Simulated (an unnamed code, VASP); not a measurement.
Two plane-wave programs on ZrO2

```
CELL_PARAMETERS angstrom
0.00000 2.53500 2.53500
2.53500 0.00000 2.53500
2.53500 2.53500 0.00000
ATOMIC_POSITIONS crystal
Zr 0.00415 0.00415 0.99585
O 0.23817 0.23817 0.26183
O 0.73817 0.73817 0.76183
```

Change from the starting cell: mode 4 (250.5 1/cm) frozen in, largest displacement -0.060 Å.

Alike in both runs: task single point; functional PBE; k mesh 8 × 8 × 8; occupations gaussian, width 0.05 eV; no spin polarisation.

|  | VASP | unnamed code |
| --- | --- | --- |
| version | VASP 6.6.1 | unnamed code |
| potentials or method | VASP PAW PBE potentials, release 64 (Zr_sv, O) | scalar-relativistic, plane waves, PAW |
| plane-wave cutoff (eV) | 600 | 420 |
| valence electrons in the cell | 24 | 24 |

|  | VASP | unnamed code | unnamed code less VASP |
| --- | --- | --- | --- |
| gap on the k mesh at the Fermi level (eV) | 3.37 | 3.37 | +0.006 |
| least direct gap on the mesh (eV) | 3.83 | 3.83 | +0.005 |
| pressure (GPa) | 7.6 | 7.5 | -0.10 |
| traceless stress, the component that is largest in VASP (GPa) | -0.09 | -0.08 | +0.005 |
| rms of the force components (eV/Å) | 0.193 | 0.190 | -0.0029 |

Atom by atom the forces differ by 0.003 eV/Å (rms over components). With one functional, cell and mesh, what is left measures potentials, basis and numerics.

How long it took:

|  | VASP | unnamed code |
| --- | --- | --- |
| wall time | not given | 0.57 s |
| run on | 1 core | 2 threads |
| processor | Intel Xeon 8259CL | AMD EPYC 9R45 (Zen 5) |
| launch command | `mpirun -np 1 vasp_std > vasp.out` | `dft run input.yaml --threads 2 --pin off --max-ram 5120MiB --backend cpu --events-out ev --progress --plain --runs-dir out` |

Each run was timed once on a shared host, so it is rough. A run may also have computed things that aren't shown. The unnamed code was a development build. These times show the scale of the cost.
